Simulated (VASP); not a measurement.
Here is a VASP 6.6.1 calculation.

File INCAR:

```
SYSTEM = Zn2Se3
ALGO = Normal
EDIFF = 1E-6
ENCUT = 500
GGA = PE
GGA_COMPAT = .False.
ISIF = 2
ISMEAR = 0
LASPH = .True.
LCHARG = .True.
LELF = .True.
LREAL = .False.
LVHAR = .True.
LWAVE = .False.
NBANDS = 53
NELM = 120
PREC = Accurate
SIGMA = 0.1
```

The input KPOINTS:

```
k-points
0
Gamma
  4 4 4
  0 0 0
```

File POSCAR:

```
Zn2Se3
1.0
    6.2523837104      0.0000000000      0.0000000000
    0.0000000000      6.2523837104      0.0000000000
    0.0000000000      0.0000000000      6.2523837104
Zn Se
4 6
Direct
    0.2500000000      0.2500000000      0.2500000000
    0.2500000000      0.7500000000      0.7500000000
    0.7500000000      0.7500000000      0.2500000000
    0.7500000000      0.2500000000      0.7500000000
    0.0000000000      0.5000000000      0.5000000000
    0.0000000000      0.5000000000      0.0000000000
    0.5000000000      0.0000000000      0.5000000000
    0.0000000000      0.0000000000      0.5000000000
    0.5000000000      0.0000000000      0.0000000000
    0.5000000000      0.5000000000      0.0000000000
```

Potentials or basis: VASP PAW PBE potentials, release 64 (Zn, Se).

Run with:

```bash
$ cat potpaw_PBE.64/Zn/POTCAR potpaw_PBE.64/Se/POTCAR > POTCAR
$ mpirun -np 1 vasp_std > vasp.out
```

What does it give for the pressure?

-0.6 GPa.

Predict the band gap on the k mesh.

zero (bands 42 and 43 overlap by 2.29 eV).

The PBE single point behind this (10 atoms in its input) took 4.1 min on one MPI rank of Intel Xeon 8259CL. The host was shared with other jobs, which can slow a run.
